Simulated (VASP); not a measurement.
Input of a VASP 6.6.1 run:

Contents of INCAR:

```
SYSTEM = ZrTa
  PREC = Accurate
  ENCUT = 520
  EDIFF = 1E-6
  ISMEAR = 0
  SIGMA = 0.1
  LREAL = .False.
  LASPH = .True.
  NELM = 80
  ALGO = Fast
  ISIF = 2
  LWAVE = .False.
  LCHARG = .True.
  GGA = PE
  LELF = .True.
  LVHAR = .True.
  NBANDS = 31
```

KPOINTS

```
regular mesh
0
Gamma
  12 12 12
  0 0 0
```

POSCAR

```
ZrTa
1.0
    0.0000000000      3.4330143285      3.4330143285
    3.4330143285      0.0000000000      3.4330143285
    3.4330143285      3.4330143285      0.0000000000
Zr Ta
2 2
Direct
    0.0000000000      0.0000000000      0.0000000000
    0.2500000000      0.2500000000      0.2500000000
    0.5000000000      0.5000000000      0.5000000000
    0.7500000000      0.7500000000      0.7500000000
```

Potentials or basis: VASP PAW PBE potentials, release 64 (Zr_sv, Ta_pv).

Command:

```bash
$ cat potpaw_PBE.64/Zr_sv/POTCAR potpaw_PBE.64/Ta_pv/POTCAR > POTCAR
$ mpirun -np 1 vasp_std > vasp.out
```

Estimate the band gap on the k mesh.

zero (bands 23 and 24 overlap by 1.89 eV).

Estimate the pressure.

0.0 GPa.

Caveat: spin-orbit coupling is left out, which moves the levels of the heavy elements.

Cost: the PBE single point behind this (4 atoms in its input) took 2.2 min of wall time on one MPI rank of Intel Xeon 6975P-C (Granite Rapids). The host was shared with other jobs, which can slow a run.
